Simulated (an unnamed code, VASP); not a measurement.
# Si2C3: VASP beside the unnamed code

```
CELL_PARAMETERS angstrom
1.52569 0.88086 6.46813
-1.52569 0.88086 6.46813
0.00000 -1.76172 6.46813
ATOMIC_POSITIONS crystal
Si 0.40933 0.40933 0.40933
Si 0.59067 0.59067 0.59067
C 0.00000 0.00000 0.00000
C 0.22808 0.22808 0.22808
C 0.77192 0.77192 0.77192
```

Change from the starting cell: species swapped into the Bi2Se3 type (R-3m, No. 166).

Alike in both runs: functional PBE; k mesh 12 × 12 × 12; occupations gaussian, width 0.1 eV; no spin polarisation.

The unnamed code relaxed the structure, and its values are those at the end. VASP's run is a single point on that final structure, the one shown.

```csv
,VASP,unnamed code
version,VASP 6.6.1,unnamed code
potentials or method,"VASP PAW PBE potentials, release 64 (Si, C)","scalar-relativistic, plane waves, PAW"
plane-wave cutoff (eV),520,420
valence electrons in the cell,20,20
```

```csv
,VASP,unnamed code,unnamed code less VASP
gap on the k mesh at the Fermi level (eV),none,none,-
pressure (GPa),0.0,0.0,+0.01
rms of the force components (eV/Å),0.005,0.000,-0.0053
```

A gap of «none» marks a metal or a gap that the smearing closes.

Run times:

- unnamed code: 131 s of wall time on 1 thread of an AMD EPYC (Zen 3), started by `dft run input.yaml --threads 1 --pin off --max-ram 2560MiB --backend cpu --events-out ev --progress --plain --runs-dir out`.

Each time is that of a single run on a host shared with other jobs, which can slow it. The unnamed code's time covers its whole relaxation, of 8 steps. The unnamed code was a development build. These times show the scale of the cost.
